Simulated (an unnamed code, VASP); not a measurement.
## Two plane-wave programs on ScSb3S

The input INCAR:

```
SYSTEM = ScSb3S
PREC = Accurate ; ENCUT = 520
EDIFF = 1E-6 ; ISMEAR = 0
SIGMA = 0.1 ; LREAL = .FALSE.
LASPH = .TRUE. ; NELM = 80
ALGO = Normal ; ISIF = 2
LWAVE = .FALSE. ; LCHARG = .FALSE.
GGA = PE ; NBANDS = 24
```

KPOINTS

```
regular mesh
0
G
  4 4 4
  0 0 0
```

File POSCAR:

```
ScSb3S
1.0
    3.4595980000      1.9973998400      2.8247499000
   -3.4595980000      1.9973998400      2.8247499000
    0.0000000000     -3.9947996800      2.8247499000
Sc Sb S
1 3 1
Direct
    0.0319000000      0.0319000000      0.0319000000
    0.5299999700      0.8895000200      0.0175000000
    0.0175000000      0.5299999700      0.8895000200
    0.8895000200      0.0175000000      0.5299999700
    0.5000000000      0.5000000000      0.5000000000
```

Input for the unnamed code:

```yaml
crystal:
  lattice:
    - [3.459598, 1.99739984, 2.8247499]
    - [-3.459598, 1.99739984, 2.8247499]
    - [0.0, -3.99479968, 2.8247499]
  atoms:
    - { symbol: Sc, position: [0.0319, 0.0319, 0.0319] }
    - { symbol: Sb, position: [0.52999997, 0.88950002, 0.0175] }
    - { symbol: Sb, position: [0.0175, 0.52999997, 0.88950002] }
    - { symbol: Sb, position: [0.88950002, 0.0175, 0.52999997] }
    - { symbol: S, position: [0.5, 0.5, 0.5] }
basis:
  ecutwfc: 420
kpoints:
  mp_grid: { grid: [4, 4, 4] }
hamiltonian:
  xc: pbe
scf:
  occupations: { method: gaussian, width: 0.1 }
  lower_state_search: "off"
output:
  forces: true
  stress: true
  eigenvalues: true
```

Change from the starting cell: species swapped into the Ag3SI type (R3, No. 146).

Alike in both runs: task single point; functional PBE; k mesh 4 × 4 × 4; occupations gaussian, width 0.1 eV; no spin polarisation.

|  | VASP | unnamed code |
| --- | --- | --- |
| version | VASP 6.6.1 | unnamed code |
| potentials or method | VASP PAW PBE potentials, release 64 (Sc_sv, Sb, S) | scalar-relativistic, plane waves, PAW |
| plane-wave cutoff (eV) | 520 | 420 |
| valence electrons in the cell | 32 | 62 |

The unnamed code gave:

| Property | Result |
| --- | --- |
| gap on the k mesh at the Fermi level (eV) | none |
| pressure (GPa) | 19.6 |
| traceless stress, the component that is largest in VASP (GPa) | -0.20 |
| rms of the force components (eV/Å) | 0.631 |

Question: Estimate VASP's values.

Answer: gap on the k mesh at the Fermi level (eV): none; pressure (GPa): 19.4; traceless stress, the component that is largest in VASP (GPa): -0.23; rms of the force components (eV/Å): 0.621.

Atom by atom the forces differ by 0.015 eV/Å (rms over components). A gap of «none» marks a metal or a gap that the smearing closes. The functional is the same, so the differences come from potentials, cutoffs and numerics. VASP's potentials hold 32 valence electrons a cell and the unnamed code's 62, so a difference there can come from the potentials and not from the codes.

Spin-orbit coupling is off throughout.

Cost of the runs:

- unnamed code: 5 s of wall time on 1 thread of an Intel Xeon Platinum 8375C (Ice Lake), started by `dft run input.yaml --threads 1 --pin off --max-ram 2560MiB --backend cpu --events-out ev --progress --plain --runs-dir out`.

Each time is that of a single run on a host shared with other jobs, which can slow it. A run may also have computed things that aren't shown. The unnamed code was a development build.
